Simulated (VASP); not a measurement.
Input of a VASP 6.6.1 run:

File INCAR:

```
SYSTEM = HfO2
PREC     = Accurate       ! precision mode
ENCUT    = 600            ! plane-wave cutoff, eV
EDIFF    = 1E-7           ! SCF threshold, eV
ISMEAR   = 0              ! smearing method
SIGMA    = 0.02           ! smearing width, eV
LREAL    = .False.        ! projectors in reciprocal space
LASPH    = .True.         ! aspherical terms in the spheres
NELM     = 120            ! most SCF steps
ALGO     = Normal         ! electronic algorithm
ISIF     = 3              ! what is computed and relaxed
LWAVE    = .False.        ! write WAVECAR
LCHARG   = .False.        ! write CHGCAR
IBRION   = 2              ! ionic algorithm
NSW      = 100            ! ionic steps
EDIFFG   = -0.002         ! ionic threshold
GGA_COMPAT= .False.      
NELMIN   = 4
```

File KPOINTS:

```
regular mesh
0
Gamma
  8 8 8
  0 0 0
```

Contents of POSCAR:

```
HfO2
1.0
    0.0000000000      2.5160796100      2.5160796100
    2.5160796100      0.0000000000      2.5160796100
    2.5160796100      2.5160796100      0.0000000000
Hf O
1 2
Direct
    0.0000000000      0.0000000000      0.0000000000
    0.7500000000      0.7500000000      0.7500000000
    0.2500000000      0.2500000000      0.2500000000
```

Potentials or basis: VASP PAW LDA potentials, release 64 (Hf_pv, O).

Run with:

```console
$ cat potpaw_LDA.64/Hf_pv/POTCAR potpaw_LDA.64/O/POTCAR > POTCAR
$ mpirun -np 1 vasp_std > vasp.out
```

Question: Estimate the relaxed cell.

Answer: a = 3.521 Å, b = 3.521 Å, c = 3.521 Å, α = 60.00°, β = 60.00°, γ = 60.00°.

Question: What does it give for the space group after relaxing (to 0.1 Å)?

Answer: Fm-3m (No. 225).

Step by step:
```tsv
step	energy change (eV)	largest force (eV/Å)	pressure (GPa)	volume (Å³)
1	0.0000	0.0000	-8.43	31.86
2	0.0484	0.0000	16.40	29.35
3	-0.0265	0.0000	-0.13	30.89
4	-0.0265	0.0000	0.04	30.87
5	-0.0265	0.0000	-0.05	30.88
6	-0.0265	0.0000	0.00	30.88
```

Run time: the LDA cell relaxation behind this (3 atoms in its input) took 57 s of wall time on one MPI rank of Intel Xeon 8481C. The host was shared with other jobs.
